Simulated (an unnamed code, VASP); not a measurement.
# Two plane-wave programs on LaAs

File INCAR:

```
SYSTEM = LaAs
PREC     = Accurate       ! precision mode
ENCUT    = 520            ! plane-wave cutoff, eV
EDIFF    = 1E-7           ! SCF threshold, eV
ISMEAR   = -1             ! smearing method
SIGMA    = 0.1            ! smearing width, eV
LREAL    = .FALSE.        ! projectors in reciprocal space
LASPH    = .TRUE.         ! aspherical terms in the spheres
NELM     = 80             ! most SCF steps
ALGO     = Normal         ! electronic algorithm
ISIF     = 2              ! what is computed and relaxed
LWAVE    = .FALSE.        ! write WAVECAR
LCHARG   = .FALSE.        ! write CHGCAR
GGA      = CA             ! functional
NBANDS   = 15             ! bands
```

The input KPOINTS:

```
Automatic mesh
0
G
  6 6 6
  0 0 0
```

POSCAR

```
LaAs
1.0
    0.0608282803      3.0033277035      3.0244523779
    3.0326386884     -0.0332643739      3.1185450320
    3.0657433294      3.1305349819     -0.0663690148
La As
1 1
Direct
    0.4880000000      0.5057300000      0.5221300000
    0.0239600000      0.9866400000      0.9817300000
```

Input for the unnamed code:

```yaml
crystal:
  lattice:
    - [0.06082828027828821, 3.0033277035153185, 3.024452377907056]
    - [3.0326386883991283, -0.0332643738531522, 3.1185450320384964]
    - [3.0657433293646306, 3.130534981917739, -0.0663690148186542]
  atoms:
    - { symbol: La, position: [0.488, 0.50573, 0.52213] }
    - { symbol: As, position: [0.02396, 0.98664, 0.98173] }
basis:
  ecutwfc: 540.0
  xc_grid: 2
kpoints:
  mp_grid:
    grid: [6, 6, 6]
hamiltonian:
  xc: lda
scf:
  convergence:
    dr2_threshold: 1.0e-09
  occupations:
    method: fermi_dirac
    width: 0.1
output:
  forces: true
  stress: true
```

Alike in both runs: task single point; functional LDA; k mesh 6 × 6 × 6; occupations fermi-dirac, width 0.1 eV; no spin polarisation.

|  | VASP | unnamed code |
| --- | --- | --- |
| version | VASP 6.6.1 | unnamed code |
| potentials or method | VASP PAW LDA potentials, release 64 (La, As), cutoff 520 eV | plane waves, PAW |
| valence electrons in the cell | 16 | 26 |

The unnamed code gave:

```
pressure (GPa)                                                : -1.7
traceless stress, the component that is largest in VASP (GPa) : 3.89
rms of the force components (eV/Å)                            : 0.457
```

**Question.** Which values does VASP return?

**Answer.** Pressure (GPa): -1.7; traceless stress, the component that is largest in VASP (GPa): 3.92; rms of the force components (eV/Å): 0.461.

LDA's correlation is that of Perdew and Zunger in VASP and of Perdew and Wang (1992) in the unnamed code. Atom by atom the forces differ by 0.005 eV/Å (rms over components). VASP's potentials hold 16 valence electrons a cell and the unnamed code's 26, so a difference there can come from the potentials and not from the codes. The unnamed code's warnings: stress scf threshold loose.

Spin-orbit coupling is off throughout.
